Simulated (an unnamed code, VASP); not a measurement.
## Te4H3: VASP beside the unnamed code

```xyz
14
Lattice="4.8763 2.8153 3.7283 -4.8763 2.8153 3.7283 0.0000 -5.6307 3.7283" Properties=species:S:1:pos:R:3 pbc="T T T"
H     3.3905    2.9620    4.8343
H    -4.2604    1.4553    4.8343
H     0.8699   -4.4173    4.8343
H    -3.3905   -2.9620    6.3507
H     4.2604   -1.4553    6.3507
H    -0.8699    4.4172    6.3507
Te    0.0000    0.0000    3.2562
Te    0.0000    0.0000    7.9288
Te    1.2623    2.8322    6.4909
Te   -3.0839   -0.3230    6.4909
Te    1.8216   -2.5093    6.4909
Te   -1.2623   -2.8322    4.6941
Te    3.0839    0.3229    4.6941
Te   -1.8216    2.5093    4.6941
```

Alike in both runs: task single point; functional r2SCAN; k mesh 5 × 5 × 5; no spin polarisation.

|  | VASP | unnamed code |
| --- | --- | --- |
| version | VASP 6.6.1 | unnamed code |
| potentials or method | VASP PAW PBE potentials, release 64 (H, Te) | PAW plane waves |
| plane-wave cutoff (eV) | 520 | 500 |
| occupations | methfessel-paxton of order 1, width 0.1296 eV | cold, width 0.1296 eV |
| valence electrons in the cell | 54 | 134 |

|  | VASP | unnamed code | unnamed code less VASP |
| --- | --- | --- | --- |
| pressure (GPa) | -7.8 | -7.7 | +0.08 |
| traceless stress, the component that is largest in VASP (GPa) | 0.21 | 0.26 | +0.051 |
| rms of the force components (eV/Å) | 0.281 | 0.280 | -0.0010 |

VASP's potentials were made for PBE, not for r2SCAN. Atom by atom the forces differ by 0.002 eV/Å (rms over components). VASP's potentials hold 54 valence electrons a cell and the unnamed code's 134, so a difference there can come from the potentials and not from the codes. The unnamed code's warnings: structure snapped to symmetry.

Neither program's run includes spin-orbit coupling.
